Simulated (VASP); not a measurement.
Wanted: the native input for a VASP 6.6.1 run.

| Property | Result |
| --- | --- |
| Task | single point |
| Functional | PBE |
| Potentials or basis | VASP PAW PBE potentials, release 64 (Nb_sv, P) |
| Cutoff | 520 eV |
| k mesh | 14 × 14 × 14 |
| Occupations | gaussian, width 0.05 eV |
| Spin | no spin polarisation |
| Dipole correction | no |
| Further INCAR settings | ALGO = Normal; EDIFF = 1e-07; NBANDS = 26 |

The structure of NbP lies in POSCAR:

```
NbP
1.0
   -1.5748334443      1.5748334443      5.3899562696
    1.5748334443     -1.5748334443      5.3899562696
    1.5748334443      1.5748334443     -5.3899562696
Nb P
2 2
Direct
    0.0000000000      0.0000000000      0.0000000000
    0.7500000000      0.2500000000      0.5000000000
    0.5000000000      0.5000000000      0.0000000000
    0.2500000000      0.7500000000      0.5000000000
```

The input as run:

INCAR

```
SYSTEM = NbP
ALGO     = Normal         ! electronic algorithm
EDIFF    = 1E-7           ! SCF threshold, eV
ENCUT    = 520            ! plane-wave cutoff, eV
GGA      = PE             ! functional
ISIF     = 2              ! what is computed and relaxed
ISMEAR   = 0              ! smearing method
LASPH    = .TRUE.         ! aspherical terms in the spheres
LCHARG   = .TRUE.         ! write CHGCAR
LELF     = .TRUE.         ! ELF
LREAL    = .FALSE.        ! projectors in reciprocal space
LVHAR    = .TRUE.       
LWAVE    = .FALSE.        ! write WAVECAR
NBANDS   = 26             ! bands
NELM     = 60             ! most SCF steps
PREC     = Accurate       ! precision mode
SIGMA    = 0.05           ! smearing width, eV
```

KPOINTS

```
k-points
0
G
  14 14 14
  0 0 0
```

Potentials or basis: VASP PAW PBE potentials, release 64 (Nb_sv, P).

Launch:

```sh
$ cat potpaw_PBE.64/Nb_sv/POTCAR potpaw_PBE.64/P/POTCAR > POTCAR
$ mpirun -np 1 vasp_std > vasp.out
```

Results of the run:

```
Pressure               : 67.8 GPa
Band gap on the k mesh : zero (bands 18 and 19 overlap by 1.57 eV)
```

Caveat: the stress differs along the axes, from 1 to 101 GPa.

It took 14 min on 1 thread of Intel(R) Xeon(R) Platinum 8488C (Sapphire Rapids), with other jobs on the host, peak memory 0.51 GiB.
